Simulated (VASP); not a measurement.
Input of a VASP 6.6.1 run:

The input INCAR:

```
PREC = Accurate
ENCUT = 520
EDIFF = 1E-6
ISMEAR = -1
SIGMA = 0.01
LREAL = False
LASPH = True
NELM = 80
ALGO = Normal
ISIF = 2
LWAVE = False
LCHARG = False
GGA = PS
NBANDS = 14
```

KPOINTS

```
Automatic mesh
0
Gamma
  5 5 5
```

The input POSCAR:

```
CsN
1.0
    0.0000000000      2.8470578393      2.8470578393
    2.8470578393      0.0000000000      2.8470578393
    2.8470578393      2.8470578393      0.0000000000
Cs N
1 1
Direct
    0.0000000000      0.0000000000      0.0000000000
    0.5000000000      0.5000000000      0.5000000000
```

Potentials or basis: VASP PAW PBE potentials, release 64 (Cs_sv, N).

Launch:

```bash
$ cat potpaw_PBE.64/Cs_sv/POTCAR potpaw_PBE.64/N/POTCAR > POTCAR
$ mpirun -np 1 vasp_std > vasp.out
```

What does it give for the band gap on the k mesh?

Zero (bands 7 and 8 overlap by 1.43 eV).

Predict the pressure.

0.4 GPa.

Caveat: the k points lie up to 0.38 Å⁻¹ apart, too coarse for converged energies and pressures of a metal; the PAW data sets were made with another functional, which shifts forces and pressure a little; spin-orbit coupling is left out, which moves the levels of the heavy elements.

Run time: the PBEsol single point behind this (2 atoms in its input) needed 6.8 s (wall time) on one MPI rank of Intel Xeon 8481C. The host was shared with other jobs.
